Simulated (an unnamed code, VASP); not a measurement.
Two plane-wave programs on KMo2

```
CELL_PARAMETERS angstrom
3.22674 0.00000 0.00000
-1.61337 2.79444 0.00000
0.00000 0.00000 15.60453
ATOMIC_POSITIONS crystal
K 0.33333 0.66667 0.25000
K 0.66667 0.33333 0.75000
Mo 0.33333 0.66667 0.55086
Mo 0.66667 0.33333 0.05086
Mo 0.33333 0.66667 0.94914
Mo 0.66667 0.33333 0.44914
```

Alike in both runs: task relaxation of cell and atoms; functional PBE; k mesh 6 × 6 × 1; occupations gaussian, width 0.1 eV; no spin polarisation.

|  | VASP | unnamed code |
| --- | --- | --- |
| version | VASP 6.6.1 | unnamed code |
| potentials or method | VASP PAW PBE potentials, release 64 (K_sv, Mo_sv) | scalar-relativistic, plane waves, PAW |
| plane-wave cutoff (eV) | 500 | 420 |
| valence electrons in the cell | 74 | 74 |

```csv
,VASP,unnamed code,unnamed code less VASP
"gap on the k mesh at the Fermi level, each at its own relaxed structure (eV)",none,none,-
relaxed volume (Å³/atom),23.83,23.82,-0.015
relaxed length of the cell vector where the two differ most in proportion (Å),3.223,3.221,-0.0017
```

A gap of «none» marks a metal or a gap that the smearing closes.

The k mesh is coarse, so the values compare programs but aren't converged.

Cost of the runs:

|  | VASP | unnamed code |
| --- | --- | --- |
| wall time | not given | 18 s |
| run on | 1 core | 1 thread |
| processor | Intel Xeon Platinum 8259CL (Skylake/Cascade Lake) | Intel Xeon Platinum 8259CL (Skylake/Cascade Lake) |
| launch command | `mpirun -np 1 vasp_std > vasp.out` | `dft run input.yaml --threads 1 --pin off --max-ram 2560MiB --backend cpu --events-out ev --progress --plain --runs-dir out` |

Each run was timed once on a host shared with other jobs, which can slow it. The unnamed code's time covers its whole relaxation, of 4 steps. The unnamed code was a development build. These times show the scale of the cost.
